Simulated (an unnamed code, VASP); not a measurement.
Sn2Sb3Te: VASP beside the unnamed code

INCAR

```
SYSTEM = Sn2Sb3Te
  ALGO = Fast
  EDIFF = 1E-7
  EDIFFG = -0.08
  ENCUT = 600
  GGA = PE
  IBRION = 2
  ISIF = 3
  ISMEAR = 0
  LASPH = .TRUE.
  LCHARG = .FALSE.
  LREAL = .FALSE.
  LWAVE = .FALSE.
  NELM = 60
  NSW = 36
  PREC = Accurate
  SIGMA = 0.2
```

File KPOINTS:

```
k-points
0
G
  4 4 2
  0 0 0
```

The input POSCAR:

```
Sn2Sb3Te
1.0
    4.8191523600      0.0000000000      0.0000000000
   -2.4095761800      4.1735083600      0.0000000000
    0.0000000000      0.0000000000     11.0022421500
Sn Sb Te
2 3 1
Direct
    0.3333333300      0.6666666700      0.3241748600
    0.6666666700      0.3333333300      0.6758251400
    0.0000000000      0.0000000000      0.2892344600
    0.0000000000      0.0000000000      0.7107655400
    0.0000000000      0.0000000000      0.0000000000
    0.0000000000      0.0000000000      0.5000000000
```

Input for the unnamed code:

```yaml
crystal:
  lattice:
    - [4.81915236, 0.0, 0.0]
    - [-2.40957618, 4.17350836, 0.0]
    - [0.0, 0.0, 11.00224215]
  atoms:
    - { symbol: Sn, position: [0.33333333, 0.66666667, 0.32417486] }
    - { symbol: Sn, position: [0.66666667, 0.33333333, 0.67582514] }
    - { symbol: Sb, position: [0.0, 0.0, 0.28923446] }
    - { symbol: Sb, position: [0.0, 0.0, 0.71076554] }
    - { symbol: Sb, position: [0.0, 0.0, 0.0] }
    - { symbol: Te, position: [0.0, 0.0, 0.5] }
basis:
  ecutwfc: 420
kpoints:
  mp_grid: { grid: [4, 4, 2] }
hamiltonian:
  xc: pbe
scf:
  occupations: { method: gaussian, width: 0.2 }
  lower_state_search: "off"
output:
  forces: true
  stress: true
  eigenvalues: true
relax:
  adjacent_minimum: "off"
  f_tol: 0.08
  max_steps: 16
  cell: { stress_tol: 0.8 }
```

Alike in both runs: task relaxation of cell and atoms; functional PBE; k mesh 4 × 4 × 2; occupations gaussian, width 0.2 eV; no spin polarisation.

```csv
,VASP,unnamed code
version,VASP 6.6.1,unnamed code
potentials or method,"VASP PAW PBE potentials, release 64 (Sn_d, Sb, Te)","scalar-relativistic, plane waves, PAW"
plane-wave cutoff (eV),600,420
valence electrons in the cell,49,89
```

```tsv
	VASP	unnamed code	unnamed code less VASP
gap on the k mesh at the Fermi level, each at its own relaxed structure (eV)	none	none	-
relaxed volume (Å³/atom)	36.25	36.51	+0.268
relaxed length of the cell vector where the two differ most in proportion (Å)	4.411	4.435	+0.0242
```

A gap of «none» marks a metal or a gap that the smearing closes. VASP's potentials hold 49 valence electrons a cell and the unnamed code's 89, so a difference there can come from the potentials and not from the codes.

The k mesh is coarse, so the values compare programs but aren't converged. Spin-orbit coupling is off throughout.

Cost of the runs:

- unnamed code: 63 s of wall time on 1 thread of an Intel Xeon Platinum 8259CL (Skylake/Cascade Lake), started by `dft run input.yaml --threads 1 --pin off --max-ram 2560MiB --backend cpu --events-out ev --progress --plain --runs-dir out`.

Each time is that of a single run on a host shared with other jobs, which can slow it. The unnamed code's time covers its whole relaxation, of 8 steps. The unnamed code was a development build. These times show the scale of the cost.
